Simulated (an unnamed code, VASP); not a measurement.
## Cs in VASP and in the unnamed code

Contents of POSCAR:

```
Cs
1.0
   -3.1348857123      3.1348857123      3.1348857123
    3.1348857123     -3.1348857123      3.1348857123
    3.1348857123      3.1348857123     -3.1348857123
Cs
1
Direct
    0.0000000000      0.0000000000      0.0000000000
```

File INCAR.step1:

```
SYSTEM = Cs
PREC     = Accurate       ! precision mode
ENCUT    = 520            ! plane-wave cutoff, eV
ISMEAR   = 1              ! smearing method
SIGMA    = 1.0            ! smearing width, eV
LREAL    = .FALSE.        ! projectors in reciprocal space
LASPH    = .TRUE.         ! aspherical terms in the spheres
NELM     = 60             ! most SCF steps
NBANDS   = 10             ! bands
GGA      = PE             ! functional
ALGO     = Normal         ! electronic algorithm
EDIFF    = 1E-4           ! SCF threshold, eV
LWAVE    = .TRUE.         ! write WAVECAR
LCHARG   = .FALSE.        ! write CHGCAR
```

The input INCAR.step2:

```
SYSTEM = Cs
PREC     = Accurate       ! precision mode
ENCUT    = 520            ! plane-wave cutoff, eV
EDIFF    = 1E-7           ! SCF threshold, eV
ISMEAR   = 1              ! smearing method
SIGMA    = 1.0            ! smearing width, eV
LREAL    = .FALSE.        ! projectors in reciprocal space
LASPH    = .TRUE.         ! aspherical terms in the spheres
NELM     = 60             ! most SCF steps
ALGO     = Normal         ! electronic algorithm
ISIF     = 2              ! what is computed and relaxed
LWAVE    = .FALSE.        ! write WAVECAR
LCHARG   = .FALSE.        ! write CHGCAR
METAGGA  = R2SCAN         ! meta-GGA
LMIXTAU  = .TRUE.       
NBANDS   = 10             ! bands
ISTART   = 1
```

The input KPOINTS:

```
regular mesh
0
G
  7 7 7
  0 0 0
```

Input for the unnamed code:

```yaml
crystal:
  lattice:
    - [-3.1348857123, 3.1348857123, 3.1348857123]
    - [3.1348857123, -3.1348857123, 3.1348857123]
    - [3.1348857123, 3.1348857123, -3.1348857123]
  atoms:
    - { symbol: Cs, position: [0.0, 0.0, 0.0] }
hamiltonian:
  xc: r2scan
  pseudopotentials:
    kind: paw
    paw:
      Cs: "pseudopotentials/Cs.paw"
basis:
  ecutwfc: 500
  fft_grid_basis: typed
kpoints:
  mp_grid: { grid: [7, 7, 7], shift: [0, 0, 0] }
magnetization:
  spin_polarized: false
scf:
  occupations: { method: methfessel_paxton, width: 1.0 }
  lower_state_search: "off"
output:
  stress: true
```

Alike in both runs: task single point; functional r2SCAN; k mesh 7 × 7 × 7; occupations methfessel-paxton of order 1, width 1 eV; no spin polarisation.

```csv
,VASP,unnamed code
version,VASP 6.6.1,unnamed code
potentials or method,"VASP PAW PBE potentials, release 64 (Cs_sv)","plane waves (500 eV) with PAW, scalar-relativistic"
plane-wave cutoff (eV),520,500
valence electrons in the cell,9,9
```

```csv
,VASP,unnamed code,unnamed code less VASP
pressure (GPa),0.0,0.0,0.00
```

VASP's potentials were made for PBE, not for r2SCAN.

Spin-orbit coupling is off throughout.

Cost of the runs:

|  | VASP | unnamed code |
| --- | --- | --- |
| wall time | not given | 4.4 s |
| run on | 1 core | 2 threads |
| processor | Intel Xeon 8481C | Intel Xeon Platinum 8259CL (Skylake/Cascade Lake) |
| launch command | `mpirun -np 1 vasp_std > vasp.out` | `dft run input.yaml --threads 2 --pin off --max-ram 5120MiB --backend cpu --events-out ev --progress --plain --runs-dir out` |

Each time is that of a single run on a host shared with other jobs, which can slow it. A run may also have computed things that aren't shown. The unnamed code was a development build.
